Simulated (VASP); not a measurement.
A run of VASP 6.6.1 is set up as follows.

Contents of INCAR:

```
SYSTEM = Al3C
ALGO     = Normal         ! electronic algorithm
DIPOL    = 0.5 0.5 0.339
EDIFF    = 1E-6           ! SCF threshold, eV
ENCUT    = 520            ! plane-wave cutoff, eV
GGA      = PE             ! functional
GGA_COMPAT= .FALSE.      
IDIPOL   = 3            
ISIF     = 2              ! what is computed and relaxed
ISMEAR   = 0              ! smearing method
ISPIN    = 2              ! spin polarisation
LASPH    = .TRUE.         ! aspherical terms in the spheres
LCHARG   = .TRUE.         ! write CHGCAR
LDIPOL   = .TRUE.       
LELF     = .TRUE.         ! ELF
LORBIT   = 11             ! projections on sites
LREAL    = .FALSE.        ! projectors in reciprocal space
LVACPOTAV= .TRUE.       
LVHAR    = .TRUE.       
LWAVE    = .FALSE.        ! write WAVECAR
MAGMOM   = 0 0 0 2        ! initial moments
NBANDS   = 18             ! bands
NELM     = 200            ! most SCF steps
NELMDL   = -8           
PREC     = Accurate       ! precision mode
SIGMA    = 0.1            ! smearing width, eV
```

File KPOINTS:

```
k-points
0
G
  9 9 1
  0 0 0
```

File POSCAR:

```
Al3C
1.0
    2.8567582918      0.0000000000      0.0000000000
   -1.4283791459      2.4740252532      0.0000000000
    0.0000000000      0.0000000000     21.6013782090
Al C
3 1
Direct
    0.6666666667      0.3333333333      0.1851733700
    0.3333333333      0.6666666667      0.2916813796
    0.0000000000      0.0000000000      0.3981865474
    0.6666666667     -0.6666666667      0.4796628302
```

Potentials or basis: VASP PAW PBE potentials, release 64 (Al, C).

Run with:

```console
$ cat potpaw_PBE.64/Al/POTCAR potpaw_PBE.64/C/POTCAR > POTCAR
$ mpirun -np 1 vasp_std > vasp.out
```

Question: Estimate the net moment.

Answer: 0.00 μB per cell.

Question: Predict the largest force.

Answer: 2.013 eV/Å.

Forces on the atoms (eV/Å):
```
Al   0.000  0.000 -0.097
Al   0.000  0.000  0.089
Al   0.000  0.000  2.013
C    0.000  0.000 -2.005
```

Time and hardware: the PBE single point behind this (4 atoms in its input) needed 6.2 min (wall time) on one MPI rank of Intel Xeon 8259CL. The host was shared with other jobs.
